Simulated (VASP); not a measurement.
# Na (I4/mmm) in VASP: single point with LDA

Aim: the single point of Na with LDA.

All numbers are computed with VASP 6.6.1; they aren't measurements. Logs are shortened: lines on timing, memory, paths and dates and some standing lists are left out, and cuts for length are marked.

### Step 1. The cell of the first run

It takes space group I4/mmm (No. 139, tetragonal). Conventional cell: a = 3.621 Å, b = 3.621 Å, c = 5.084 Å, α = 90.00°, β = 90.00°, γ = 90.00°. Within 4.7 Å of Na (site symmetry 4/mmm) lie 12 Na at 3.61 to 3.62 Å.

### Step 2. Single point, LDA

The input, INCAR:

```
PREC = Accurate
ENCUT = 520
EDIFF = 1E-6
ISMEAR = 0
SIGMA = 0.15
LREAL = F
LASPH = T
NELM = 100
ALGO = Normal
ISIF = 2
LWAVE = F
LCHARG = T
GGA = CA
LELF = T
LVHAR = T
NBANDS = 14
```

The input, KPOINTS:

```
Automatic mesh
0
Gamma
  12 12 10
```

The input, POSCAR:

```
Na
1.0
    0.0000000000     -3.6205084948      0.0000000000
   -3.6205084948      0.0000000000      0.0000000000
    0.0000000000      0.0000000000     -5.0841636952
Na
2
Direct
    0.5000000000      0.5000000000      0.5000000000
    0.0000000000      0.0000000000      0.0000000000
```

Potentials or basis: VASP PAW LDA potentials, release 64 (Na_pv).

Launch:

```sh
$ cat potpaw_LDA.64/Na_pv/POTCAR > POTCAR
$ mpirun -np 1 vasp_std > vasp.out
```

OUTCAR:

```text
PREC = Accurate
   ENCUT = 520
   EDIFF = 1E-6
   ISMEAR = 0
   LREAL = F
   LASPH = T
   NELM = 100
   ISIF = 2
   GGA = CA

 ion  position               nearest neighbor table
   1  0.500  0.500  0.500-
   2  0.000  0.000  0.000-

  LATTYP: Found a simple tetragonal cell.
 ALAT       =     3.6205084948
 C/A-ratio  =     1.4042678542

  Lattice vectors:

 A1 = (   0.0000000000,  -3.6205084948,   0.0000000000)
 A2 = (  -3.6205084948,   0.0000000000,   0.0000000000)
 A3 = (   0.0000000000,   0.0000000000,  -5.0841636952)

Analysis of symmetry for initial positions (statically):
=====================================================================
 Subroutine PRICEL returns following result:

  LATTYP: Found a body centered tetragonal cell.
 ALAT       =     3.6205084948
 C/A-ratio  =     1.4042678542

  Lattice vectors:

 A1 = (   1.8102542474,   1.8102542474,   2.5420818476)
 A2 = (  -1.8102542474,  -1.8102542474,   2.5420818476)
 A3 = (   1.8102542474,  -1.8102542474,  -2.5420818476)

   2 primitive cells build up your supercell.

 Routine SETGRP: Setting up the symmetry group for a
 simple tetragonal supercell.

 Subroutine GETGRP returns: Found 16 space group operations
 (whereof 16 operations were pure point group operations)
 out of a pool of 16 trial point group operations.

The static configuration has the point symmetry D_4h.

Analysis of symmetry for dynamics (positions and initial velocities):
=====================================================================
 Subroutine PRICEL returns following result:

  LATTYP: Found a body centered tetragonal cell.
 ALAT       =     3.6205084948
 C/A-ratio  =     1.4042678542

  Lattice vectors:

 A1 = (   1.8102542474,   1.8102542474,   2.5420818476)
 A2 = (  -1.8102542474,  -1.8102542474,   2.5420818476)
 A3 = (   1.8102542474,  -1.8102542474,  -2.5420818476)

   2 primitive cells build up your supercell.

 Routine SETGRP: Setting up the symmetry group for a
 simple tetragonal supercell.

 Subroutine GETGRP returns: Found 16 space group operations
 (whereof 16 operations were pure point group operations)
 out of a pool of 16 trial point group operations.

The dynamic configuration has the point symmetry D_4h.

 Subroutine INISYM returns: Found 16 space group operations
 (whereof 16 operations are pure point group operations),
 and found     2 'primitive' translations

----------------------------------------------------------------------------------------

                                     Primitive cell

  volume of cell :      33.3218

  direct lattice vectors                    reciprocal lattice vectors
     1.810254247  1.810254247  2.542081848     0.276204296  0.000000000  0.196689182
    -1.810254247 -1.810254247  2.542081848     0.000000000 -0.276204296  0.196689182
     1.810254247 -1.810254247 -2.542081848     0.276204296 -0.276204296  0.000000000

  length of vectors
     3.607800022  3.607800022  3.607800022     0.339080297  0.339080297  0.390611861

  position of ions in fractional coordinates (direct lattice)
     0.000000000  1.000000000  0.000000000

  ion indices of the primitive-cell ions
   primitive index   ion index
                 1           1

----------------------------------------------------------------------------------------

 KPOINTS: Automatic mesh

Automatic generation of k-mesh.
 Grid dimensions read from file:
 generate k-points for:   12   12   10

 Generating k-lattice:

  Cartesian coordinates                     Fractional coordinates (reciprocal lattice)
     0.000000000 -0.023017025  0.000000000     0.083333333  0.000000000  0.000000000
    -0.023017025  0.000000000  0.000000000     0.000000000  0.083333333  0.000000000
     0.000000000  0.000000000 -0.019668918     0.000000000  0.000000000  0.100000000

  Length of vectors
     0.023017025  0.023017025  0.019668918

  Shift w.r.t. Gamma in fractional coordinates (k-lattice)
     0.000000000  0.000000000  0.000000000

 Subroutine IBZKPT returns following result:
 ===========================================

 Found    168 irreducible k-points:

 Following reciprocal coordinates:
            Coordinates               Weight
  0.000000  0.000000  0.000000      1.000000
  0.083333  0.000000  0.000000      4.000000
  0.166667  0.000000  0.000000      4.000000
  0.250000  0.000000  0.000000      4.000000
  0.333333  0.000000  0.000000      4.000000
  0.416667  0.000000  0.000000      4.000000
[... 16 lines left out ...]
  0.333333  0.333333  0.000000      4.000000
  0.416667  0.333333  0.000000      8.000000
 [... further k-points ...]
   k-points           NKPTS =    168   k-points in BZ     NKDIM =    168   number of bands    NBANDS=     14
   number of dos      NEDOS =    301   number of ions     NIONS =      2
   total plane-waves  NPLWV =  31360
   dimension x,y,z NGX =    28 NGY =   28 NGZ =   40
   dimension x,y,z NGXF=    56 NGYF=   56 NGZF=   80
   ions per type =               2
   NGX,Y,Z   is equivalent  to a cutoff of  12.86, 12.86, 13.08 a.u.
   NGXF,Y,Z  is equivalent  to a cutoff of  25.71, 25.71, 26.16 a.u.
 SYSTEM =  unknown system
   PREC   = accura    normal or accurate (medium, high low for compatibility)
   ISTART =      0    job   : 0-new  1-cont  2-samecut
   ICHARG =      2    charge: 1-file 2-atom 10-const
   ISPIN  =      1    spin polarized calculation?
   LNONCOLLINEAR =      F non collinear calculations
   LSORBIT =      F    spin-orbit coupling
   LASPH  =      T    aspherical Exc in radial PAW
   ENCUT  =  520.0 eV  38.22 Ry    6.18 a.u.   6.73  6.73  9.45*2*pi/ulx,y,z
   NELM   =    100;   NELMIN=  2; NELMDL= -5     # of ELM steps
   EDIFF  = 0.1E-05   stopping-criterion for ELM
   LREAL  =      F    real-space projection
   EDIFFG = 0.1E-04   stopping-criterion for IOM
   NSW    =      0    number of steps for IOM
   IBRION =     -1    ionic relax: 0-MD 1-quasi-New 2-CG
   NFREE  =      0    steps in history (QN), initial steepest desc. (CG)
   ISIF   =      2    stress and relaxation
   ISYM   =      2    0-nonsym 1-usesym 2-fastsym
   POTIM  = 0.5000    time-step for ionic-motion
   TEBEG  =    0.0;   TEEND  =   0.0 temperature during run
   PSTRESS=    0.0 pullay stress
   NELECT =      14.0000    total number of electrons
   NUPDOWN=      -1.0000    fix difference up-down
   EMIN   =  10.00;   EMAX   =-10.00  energy-range for DOS
   EFERMI =   0.00;   METHOD = LEGACY
   ISMEAR =     0;   SIGMA  =   0.15  broadening in eV -4-tet -1-fermi 0-gaus
   EFERMI_NEDOS =   21; number of points for ismear=-14 and -15
   IALGO  =     38    algorithm
   IMIX   =      4    mixing-type and parameters
     AMIX     =   0.40;   BMIX     =  1.00
     AMIX_MAG =   1.60;   BMIX_MAG =  1.00
  volume/ion in A,a.u.               =      33.32       224.87
  Fermi-wavevector in a.u.,A,eV,Ry     =   0.973191  1.839064 12.886080  0.947100
  Thomas-Fermi vector in A             =   2.103550
   LORBIT       =      0    0 simple, 1 ext, 2 COOP (PROOUT), +10 PAW based schemes
   GGA     = CA    functional components
   LHFCALC =     F    Hartree Fock is set to
   AEXX    =    0.0000 exact exchange contribution
   IVDW    =     0    specifies the selected vdW correction
   LEPSILON=     F    determine dielectric tensor
   LRPA    =     F    only Hartree local field effects (RPA)
 non-spin polarized calculation
 Gauss-broadening in eV      SIGMA  =   0.15
  energy-cutoff  :      520.00
  volume of cell :       66.64
 maximum number of plane-waves:      1844
 NGX is ok and might be reduce to    28

 number of electron      14.0000009 magnetization

 Free energy of the ion-electron system (eV)
  ---------------------------------------------------
  ext. energy  EPLUGINS =         0.00000000
  ---------------------------------------------------
  free energy    TOTEN  =        -2.91573028 eV

  energy without entropy =       -2.90521185  energy(sigma->0) =       -2.91047106

 E-fermi :   0.4702     XC(G=0):  -7.0338

 val. band max:        0.4620504153   @ k =   0.4167   0.3333   0.2000
 cond. band min:       0.4806311719   @ k =   0.4167   0.0833   0.5000
 fundamental gap:      0.0185807565
 Fermi energy:         0.4702326906

 k-point     1 :       0.0000    0.0000    0.0000
  band No.  band energies     occupation
      1     -24.4374      2.00000
      2     -24.4074      2.00000
      3     -24.4074      2.00000
      4     -24.3881      2.00000
      5     -24.3880      2.00000
      6     -24.3880      2.00000
      7      -3.0422      2.00000
      8       2.4115      0.00000
      9       2.9770      0.00000
     10       7.0187      0.00000
     11       8.0381      0.00000
     12       8.0381      0.00000
     13      10.2539      0.00000
     14      12.1536      0.00000

 k-point     2 :       0.0833    0.0000    0.0000
  band No.  band energies     occupation
      1     -24.4364      2.00000
      2     -24.4089      2.00000
      3     -24.4069      2.00000
      4     -24.3902      2.00000
      5     -24.3888      2.00000
      6     -24.3882      2.00000
      7      -2.9594      2.00000
      8       2.4814      0.00000
      9       3.0467      0.00000
     10       6.1335      0.00000
     11       8.1033      0.00000
     12       8.4314      0.00000
     13      10.9670      0.00000
     14      11.0518      0.00000
[... 343 lines left out ...]
      1     -24.4297      2.00000
      2     -24.4253      2.00000
      3     -24.4148      2.00000
      4     -24.4070      2.00000
      5     -24.4025      2.00000
      6     -24.4018      2.00000
      7      -0.4631      2.00000
      8       2.8961      0.00000
      9       3.4233      0.00000
     10       4.6654      0.00000
     11       6.0961      0.00000
     12       6.6937      0.00000
     13       7.7144      0.00000
     14       8.6363      0.00000

 k-point    24 :       0.4167    0.3333    0.0000
  band No.  band energies     occupation
      1     -24.4323      2.00000
      2     -24.4301      2.00000
      3     -24.4113      2.00000
      4     -24.4063      2.00000
      5     -24.4050      2.00000
      6     -24.4036      2.00000
      7       0.2377      1.97166
      8       2.0361      0.00000
      9       3.8770      0.00000
     10       5.3007      0.00000
     11       5.6199      0.00000
     12       6.6990      0.00000
     13       6.9601      0.00000
     14       8.1654      0.00000

 [... further k-points ...]

------------------------ aborting loop because EDIFF is reached ----------------------------------------

  FORCE on cell =-STRESS in cart. coord.  units (eV):
  Direction    XX          YY          ZZ          XY          YZ          ZX
  --------------------------------------------------------------------------------------
  -------------------------------------------------------------------------------------
  Total        0.0269363      0.0269363     -0.0057391      0.0000000      0.0000000      0.0000000
  in kB        0.6475742      0.6475742     -0.1379724      0.0000000      0.0000000      0.0000000
  external PRESSURE =       0.3857253 kB  Pullay stress =       0.0000000 kB

 VOLUME and BASIS-vectors are now :
 -----------------------------------------------------------------------------
  energy-cutoff  :      520.00
  volume of cell :       66.64
      direct lattice vectors                 reciprocal lattice vectors
     0.000000000 -3.620508495  0.000000000     0.000000000 -0.276204296  0.000000000
    -3.620508495  0.000000000  0.000000000    -0.276204296  0.000000000  0.000000000
     0.000000000  0.000000000 -5.084163695     0.000000000  0.000000000 -0.196689182

 POSITION                                       TOTAL-FORCE (eV/Angst)
 -----------------------------------------------------------------------------------
     -1.81025     -1.81025     -2.54208         0.000000      0.000000      0.000000
      0.00000      0.00000      0.00000        -0.000000     -0.000000     -0.000000
 -----------------------------------------------------------------------------------
    total drift:                               -0.000000     -0.000000     -0.000000

  FREE ENERGIE OF THE ION-ELECTRON SYSTEM (eV)
  ---------------------------------------------------
  free  energy   TOTEN  =        -2.9157302760 eV

  energy  without entropy=       -2.9052118501  energy(sigma->0) =       -2.91047106
```

Wall time 38 s (1 thread of Intel Xeon 6975P-C (Granite Rapids), shared host); peak memory 0.23 GiB.

Results:

| Item | Value |
| --- | --- |
| Free energy | -2.9157 eV |
| Pressure | 0.0 GPa |
| Band gap on the k mesh | zero (bands 7 and 8 overlap by 5.17 eV) |

Levels at points of the mesh, in eV from the Fermi level:
```tsv
k point	band 5	band 6	band 7	band 8	band 9	band 10
(0.00, 0.00, 0.00)	-24.86	-24.86	-3.51	1.94	2.51	6.55
(0.50, 0.00, 0.00)	-24.87	-24.87	-0.62	-0.62	4.49	4.49
(0.50, 0.50, 0.00)	-24.88	-24.88	1.86	1.86	2.43	2.43
(0.00, 0.00, 0.50)	-24.87	-24.87	-2.02	-2.02	7.99	7.99
(0.50, 0.00, 0.50)	-24.87	-24.87	0.59	0.59	1.03	1.03
(0.50, 0.50, 0.50)	-24.88	-24.88	3.15	3.15	3.15	3.15
```
